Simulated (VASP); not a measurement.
Here is a VASP 6.6.1 calculation.

INCAR

```
SYSTEM = PtSe2
ALGO = Normal
EDIFF = 1E-7
ENCUT = 520
GGA = PE
ISIF = 2
ISMEAR = -1
IVDW = 13
LASPH = .TRUE.
LCHARG = .TRUE.
LELF = .TRUE.
LREAL = .FALSE.
LVHAR = .TRUE.
LWAVE = .FALSE.
NBANDS = 18
NELM = 80
PREC = Accurate
SIGMA = 0.02
```

KPOINTS

```
k-points
0
G
  12 12 6
  0 0 0
```

Contents of POSCAR:

```
PtSe2
1.0
    3.7723815108      0.0000000000      0.0000000000
   -1.8861907554      3.2669782211      0.0000000000
    0.0000000000      0.0000000000      4.8274734346
Pt Se
1 2
Direct
    0.0000000000      0.0000000000      0.0000000000
    0.3333333333      0.6666666667      0.2653932860
    0.6666666667      0.3333333333      0.7346067140
```

Potentials or basis: VASP PAW PBE potentials, release 64 (Pt, Se).

Run with:

```sh
$ cat potpaw_PBE.64/Pt/POTCAR potpaw_PBE.64/Se/POTCAR > POTCAR
$ mpirun -np 1 vasp_std > vasp.out
```

Q: Estimate the band gap on the k mesh.

A: Zero (bands 11 and 12 overlap by 0.81 eV).

Q: Estimate the pressure.

A: 0.0 GPa.

Q: Estimate the largest force.

A: 0.008 eV/Å.

Forces in eV/Å, atoms in the order of the input:
```
Pt   0.000  0.000  0.000
Se   0.000  0.000  0.008
Se   0.000  0.000 -0.008
```

Caveat: spin-orbit coupling is left out, which moves the levels of the heavy elements.

Run time: the PBE+D4 single point behind this (3 atoms in its input) needed 54 s of wall time on one MPI rank of AMD EPYC 9R45 (Zen 5). The host was shared, so the time is rough.
